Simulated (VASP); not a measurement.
# WS2 in VASP: single point with PBEsol+D3(BJ)

Aim: the single point of WS2 with PBEsol+D3(BJ).

Program: VASP 6.6.1. These are calculated values, not measurements. Logs are shortened: lines on timing, memory, paths and dates and some standing lists are left out, and cuts for length are marked.

### Step 1. The cell of the first run

The cell holds a sheet with vacuum, 3 atoms: a = 3.124 Å, b = 3.124 Å, c = 30.080 Å, α = 90.00°, β = 90.00°, γ = 120.00°.

### Step 2. Single point, PBEsol+D3(BJ)

The input, INCAR:

```
SYSTEM = WS2
PREC = Accurate ; ENCUT = 400
EDIFF = 1E-6 ; ISMEAR = 0
SIGMA = 0.03 ; LREAL = .False.
LASPH = .True. ; NELM = 120
ALGO = Normal ; ISIF = 2
LWAVE = .False. ; LCHARG = .False.
LDIPOL = .True. ; IDIPOL = 3
DIPOL = 0.5 0.5 0.285 ; GGA = PS
IVDW = 12 ; NBANDS = 20
GGA_COMPAT = .False. ; NELMDL = -8
```

The input, KPOINTS:

```
Automatic mesh
0
Gamma
  12 12 1
  0 0 0
```

The input, POSCAR:

```
WS2
1.0
    3.1238470492      0.0000000000      0.0000000000
   -1.5619235246      2.7053309022      0.0000000000
    0.0000000000      0.0000000000     30.0800000023
S W
2 1
Direct
    0.6666666667      0.3333333333      0.2326289488
    0.6666666667      0.3333333333      0.3371848809
    0.3333333333      0.6666666667      0.2849069149
```

Potentials or basis: VASP PAW PBE potentials, release 64 (S, W_sv).

Launch:

```sh
> cat potpaw_PBE.64/S/POTCAR potpaw_PBE.64/W_sv/POTCAR > POTCAR
> mpirun -np 1 vasp_std > vasp.out
```

OUTCAR:

```text
SYSTEM = WS2
   PREC = Accurate
   ENCUT = 400
   EDIFF = 1E-6
   ISMEAR = 0
   LREAL = .False.
   LASPH = .True.
   NELM = 120
   ISIF = 2
   GGA = PS
   IVDW = 12
   NELMDL = -8
 IVDW          = 12

 ion  position               nearest neighbor table
   1  0.667  0.333  0.233-   3 2.39   3 2.39   3 2.39
   2  0.667  0.333  0.337-   3 2.39   3 2.39   3 2.39
   3  0.333  0.667  0.285-   2 2.39   2 2.39   2 2.39   1 2.39   1 2.39   1 2.39

  LATTYP: Found a hexagonal cell.
 ALAT       =     3.1238470492
 C/A-ratio  =     9.6291526213

  Lattice vectors:

 A1 = (   3.1238470492,   0.0000000000,   0.0000000000)
 A2 = (  -1.5619235246,   2.7053309022,   0.0000000000)
 A3 = (   0.0000000000,   0.0000000000,  30.0800000023)

Analysis of symmetry for initial positions (statically):
=====================================================================
 Subroutine PRICEL returns:
 Original cell was already a primitive cell.

 Routine SETGRP: Setting up the symmetry group for a
 hexagonal supercell.

 Subroutine GETGRP returns: Found 12 space group operations
 (whereof  6 operations were pure point group operations)
 out of a pool of 24 trial point group operations.

The static configuration has the point symmetry C_3v.
 The point group associated with its full space group is D_3h.

Analysis of symmetry for dynamics (positions and initial velocities):
=====================================================================
 Subroutine PRICEL returns:
 Original cell was already a primitive cell.

 Routine SETGRP: Setting up the symmetry group for a
 hexagonal supercell.

 Subroutine GETGRP returns: Found 12 space group operations
 (whereof  6 operations were pure point group operations)
 out of a pool of 24 trial point group operations.

The dynamic configuration has the point symmetry C_3v.
 The point group associated with its full space group is D_3h.

 Subroutine INISYM returns: Found 12 space group operations
 (whereof  6 operations are pure point group operations),
 and found     1 'primitive' translations

----------------------------------------------------------------------------------------

                                     Primitive cell

  volume of cell :     254.2073

  direct lattice vectors                    reciprocal lattice vectors
     3.123847049  0.000000000  0.000000000     0.320118106  0.184820275  0.000000000
    -1.561923525  2.705330902  0.000000000     0.000000000  0.369640549  0.000000000
     0.000000000  0.000000000 30.080000002     0.000000000  0.000000000  0.033244681

  length of vectors
     3.123847049  3.123847049 30.080000002     0.369640549  0.369640549  0.033244681

  position of ions in fractional coordinates (direct lattice)
     0.666666667  0.333333333  0.232628949
     0.666666667  0.333333333  0.337184881
     0.333333333  0.666666667  0.284906915

  ion indices of the primitive-cell ions
   primitive index   ion index
                 1           1
                 2           2
                 3           3

----------------------------------------------------------------------------------------

 KPOINTS: Automatic mesh

Automatic generation of k-mesh.
 Grid dimensions read from file:
 generate k-points for:   12   12    1

 Generating k-lattice:

  Cartesian coordinates                     Fractional coordinates (reciprocal lattice)
     0.026676509  0.015401690  0.000000000     0.083333333 -0.000000000  0.000000000
     0.000000000  0.030803379  0.000000000     0.000000000  0.083333333  0.000000000
     0.000000000  0.000000000  0.033244681     0.000000000  0.000000000  1.000000000

  Length of vectors
     0.030803379  0.030803379  0.033244681

  Shift w.r.t. Gamma in fractional coordinates (k-lattice)
     0.000000000  0.000000000  0.000000000

 Subroutine IBZKPT returns following result:
 ===========================================

 Found     19 irreducible k-points:

 Following reciprocal coordinates:
            Coordinates               Weight
  0.000000  0.000000  0.000000      1.000000
  0.083333 -0.000000  0.000000      6.000000
  0.166667  0.000000  0.000000      6.000000
  0.250000  0.000000  0.000000      6.000000
  0.333333  0.000000  0.000000      6.000000
  0.416667  0.000000  0.000000      6.000000
[... 11 lines left out ...]
  0.333333  0.250000  0.000000     12.000000
  0.333333  0.333333  0.000000      2.000000
   k-points           NKPTS =     19   k-points in BZ     NKDIM =     19   number of bands    NBANDS=     20
   number of dos      NEDOS =    301   number of ions     NIONS =      3
   total plane-waves  NPLWV =  78400
   dimension x,y,z NGX =    20 NGY =   20 NGZ =  196
   dimension x,y,z NGXF=    40 NGYF=   40 NGZF=  392
   ions per type =               2   1
   NGX,Y,Z   is equivalent  to a cutoff of  10.64, 10.64, 10.83 a.u.
   NGXF,Y,Z  is equivalent  to a cutoff of  21.29, 21.29, 21.67 a.u.
 SYSTEM =  WS2
   PREC   = accura    normal or accurate (medium, high low for compatibility)
   ISTART =      0    job   : 0-new  1-cont  2-samecut
   ICHARG =      2    charge: 1-file 2-atom 10-const
   ISPIN  =      1    spin polarized calculation?
   LNONCOLLINEAR =      F non collinear calculations
   LSORBIT =      F    spin-orbit coupling
   LASPH  =      T    aspherical Exc in radial PAW
   ENCUT  =  400.0 eV  29.40 Ry    5.42 a.u.   5.09  5.09 49.05*2*pi/ulx,y,z
   NELM   =    120;   NELMIN=  2; NELMDL= -8     # of ELM steps
   EDIFF  = 0.1E-05   stopping-criterion for ELM
   LREAL  =      F    real-space projection
   EDIFFG = 0.1E-04   stopping-criterion for IOM
   NSW    =      0    number of steps for IOM
   IBRION =     -1    ionic relax: 0-MD 1-quasi-New 2-CG
   NFREE  =      0    steps in history (QN), initial steepest desc. (CG)
   ISIF   =      2    stress and relaxation
   ISYM   =      2    0-nonsym 1-usesym 2-fastsym
   POTIM  = 0.5000    time-step for ionic-motion
   TEBEG  =    0.0;   TEEND  =   0.0 temperature during run
   PSTRESS=    0.0 pullay stress
   NELECT =      26.0000    total number of electrons
   NUPDOWN=      -1.0000    fix difference up-down
   EMIN   =  10.00;   EMAX   =-10.00  energy-range for DOS
   EFERMI =   0.00;   METHOD = LEGACY
   ISMEAR =     0;   SIGMA  =   0.03  broadening in eV -4-tet -1-fermi 0-gaus
   EFERMI_NEDOS =   21; number of points for ismear=-14 and -15
   IALGO  =     38    algorithm
   IMIX   =      4    mixing-type and parameters
     AMIX     =   0.40;   BMIX     =  1.00
     AMIX_MAG =   1.60;   BMIX_MAG =  1.00
  volume/ion in A,a.u.               =      84.74       571.83
  Fermi-wavevector in a.u.,A,eV,Ry     =   0.765602  1.446779  7.975015  0.586147
  Thomas-Fermi vector in A             =   1.865759
   LORBIT       =      0    0 simple, 1 ext, 2 COOP (PROOUT), +10 PAW based schemes
   GGA     = PS    functional components
   LHFCALC =     F    Hartree Fock is set to
   AEXX    =    0.0000 exact exchange contribution
   IVDW    =    12    specifies the selected vdW correction
   LEPSILON=     F    determine dielectric tensor
   LRPA    =     F    only Hartree local field effects (RPA)
 non-spin polarized calculation
 Gauss-broadening in eV      SIGMA  =   0.03
  energy-cutoff  :      400.00
  volume of cell :      254.21
 maximum number of plane-waves:      4653
   NGX = 11   NGY = 11   NGZ = 99

 dipolmoment           0.000000      0.000000     -0.000026 electrons x Angstroem

 number of electron      26.0000005 magnetization

 dipolmoment           0.000000      0.000000      0.000005 electrons x Angstroem

 Free energy of the ion-electron system (eV)
  ---------------------------------------------------
  ext. energy  EPLUGINS =         0.00000000
  ---------------------------------------------------
  free energy    TOTEN  =       -25.24178963 eV

  energy without entropy =      -25.24178963  energy(sigma->0) =      -25.24178963

 E-fermi :  -2.8903     XC(G=0):  -2.6364

 val. band max:       -3.0787401829   @ k =   0.3333   0.3333   0.0000
 cond. band min:      -1.0882199300   @ k =   0.1667   0.1667   0.0000
 fundamental gap:      1.9905202529
 Fermi energy:        -2.8903488500

 k-point     1 :       0.0000    0.0000    0.0000
  band No.  band energies     occupation
      1     -76.9577      2.00000
      2     -41.2547      2.00000
      3     -41.0333      2.00000
      4     -41.0333      2.00000
      5     -18.0491      2.00000
      6     -16.3553      2.00000
[... 12 lines left out ...]
     19       2.2967      0.00000
     20       2.5895      0.00000

 k-point     2 :       0.0833   -0.0000    0.0000
  band No.  band energies     occupation
      1     -76.9562      2.00000
      2     -41.2496      2.00000
      3     -41.0615      2.00000
      4     -41.0398      2.00000
      5     -17.9247      2.00000
      6     -16.3086      2.00000
[... 12 lines left out ...]
     19       2.4404      0.00000
     20       2.7917      0.00000

 k-point     3 :       0.1667    0.0000    0.0000
  band No.  band energies     occupation
      1     -76.9522      2.00000
      2     -41.2356      2.00000
      3     -41.1378      2.00000
      4     -41.0575      2.00000
      5     -17.5696      2.00000
      6     -16.1758      2.00000
[... 12 lines left out ...]
     19       2.8587      0.00000
     20       3.2344      0.00000

 k-point     4 :       0.2500    0.0000    0.0000
  band No.  band energies     occupation
      1     -76.9466      2.00000
      2     -41.2405      2.00000
      3     -41.2164      2.00000
      4     -41.0816      2.00000
      5     -17.0397      2.00000
      6     -15.9797      2.00000
[... 12 lines left out ...]
     19       3.5052      0.00000
     20       3.9258      0.00000

 k-point     5 :       0.3333    0.0000    0.0000
  band No.  band energies     occupation
      1     -76.9411      2.00000
      2     -41.3415      2.00000
      3     -41.1971      2.00000
      4     -41.1055      2.00000
      5     -16.4342      2.00000
      6     -15.7626      2.00000
[... 12 lines left out ...]
     19       4.1669      0.00000
     20       4.3888      0.00000

 k-point     6 :       0.4167    0.0000    0.0000
  band No.  band energies     occupation
      1     -76.9371      2.00000
      2     -41.4143      2.00000
      3     -41.1830      2.00000
      4     -41.1230      2.00000
      5     -15.9153      2.00000
      6     -15.5864      2.00000
[... 12 lines left out ...]
     19       4.4262      0.00000
     20       4.6516      0.00000

 k-point     7 :       0.5000    0.0000    0.0000
  band No.  band energies     occupation
      1     -76.9356      2.00000
      2     -41.4408      2.00000
      3     -41.1778      2.00000
      4     -41.1294      2.00000
      5     -15.7011      2.00000
      6     -15.5174      2.00000
[... 12 lines left out ...]
     19       4.5464      0.00000
     20       4.8792      0.00000
[... 162 lines left out ...]
 k-point    15 :       0.3333    0.1667    0.0000
  band No.  band energies     occupation
      1     -76.9356      2.00000
      2     -41.3900      2.00000
      3     -41.1824      2.00000
      4     -41.1779      2.00000
      5     -15.7289      2.00000
      6     -15.4945      2.00000
[... 12 lines left out ...]
     19       5.2633      0.00000
     20       5.4591      0.00000

 k-point    16 :       0.4167    0.1667    0.0000
  band No.  band energies     occupation
      1     -76.9343      2.00000
      2     -41.4076      2.00000
      3     -41.1935      2.00000
      4     -41.1734      2.00000
      5     -15.5397      2.00000
      6     -15.4274      2.00000
[... 12 lines left out ...]
     19       5.6611      0.00000
     20       6.2226      0.00000

 k-point    17 :       0.2500    0.2500    0.0000
  band No.  band energies     occupation
      1     -76.9356      2.00000
      2     -41.3659      2.00000
      3     -41.2073      2.00000
      4     -41.1779      2.00000
      5     -15.7379      2.00000
      6     -15.4868      2.00000
[... 12 lines left out ...]
     19       5.0623      0.00000
     20       5.4923      0.00000

 k-point    18 :       0.3333    0.2500    0.0000
  band No.  band energies     occupation
      1     -76.9335      2.00000
      2     -41.3706      2.00000
      3     -41.2484      2.00000
      4     -41.1708      2.00000
      5     -15.4464      2.00000
      6     -15.3717      2.00000
[... 12 lines left out ...]
     19       4.7961      0.00000
     20       6.1258      0.00000

 k-point    19 :       0.3333    0.3333    0.0000
  band No.  band energies     occupation
      1     -76.9328      2.00000
      2     -41.3379      2.00000
      3     -41.2983      2.00000
      4     -41.1682      2.00000
      5     -15.3400      2.00000
      6     -15.3223      2.00000
[... 12 lines left out ...]
     19       4.1870      0.00000
     20       6.3030      0.00000

------------------------ aborting loop because EDIFF is reached ----------------------------------------

 vacuum level on the upper side and lower side of the slab       (xc-potential included)        -0.007        -0.007

 Edisp (eV)   -0.75641

 E8    (eV) :    -0.5100

  FORCE on cell =-STRESS in cart. coord.  units (eV):
  Direction    XX          YY          ZZ          XY          YZ          ZX
  --------------------------------------------------------------------------------------
  -------------------------------------------------------------------------------------
  Total       0.03180     0.03180     0.03601     0.00000     0.00000     0.00000
  in kB       0.20044     0.20044     0.22697     0.00000     0.00000     0.00000
  external pressure =        0.21 kB  Pullay stress =        0.00 kB

 VOLUME and BASIS-vectors are now :
 -----------------------------------------------------------------------------
  energy-cutoff  :      400.00
  volume of cell :      254.21
      direct lattice vectors                 reciprocal lattice vectors
     3.123847049  0.000000000  0.000000000     0.320118106  0.184820275  0.000000000
    -1.561923525  2.705330902  0.000000000     0.000000000  0.369640549  0.000000000
     0.000000000  0.000000000 30.080000002     0.000000000  0.000000000  0.033244681

 POSITION                                       TOTAL-FORCE (eV/Angst)
 -----------------------------------------------------------------------------------
      1.56192      0.90178      6.99748         0.000000      0.000000     -0.020050
      1.56192      0.90178     10.14252        -0.000000      0.000000      0.020050
     -0.00000      1.80355      8.57000         0.000000     -0.000000     -0.000000
 -----------------------------------------------------------------------------------
    total drift:                                0.000001     -0.000000      0.000219

  FREE ENERGIE OF THE ION-ELECTRON SYSTEM (eV)
  ---------------------------------------------------
  free  energy   TOTEN  =       -25.9981988925 eV

  energy  without entropy=      -25.9981988925  energy(sigma->0) =      -25.99819889

 vacuum level on the upper side and lower side of the slab         2.593         2.593
```

Wall time 2.9 min (1 thread of Intel Xeon 8481C, shared host); peak memory 0.28 GiB.

Results:

- Free energy: -25.9982 eV
- Largest force: 0.020 eV/Å
- Band gap on the k mesh: 1.99 eV (least direct gap 2.04 eV)
- Dispersion energy per atom: -0.252 eV

Forces in eV/Å, atoms in the order of the input:
```
S    0.000  0.000 -0.020
S    0.000  0.000  0.020
W    0.000  0.000  0.000
```

Caveat: the PAW data sets were made with another functional, which shifts forces and pressure a little; spin-orbit coupling is left out, which moves the levels of the heavy elements.
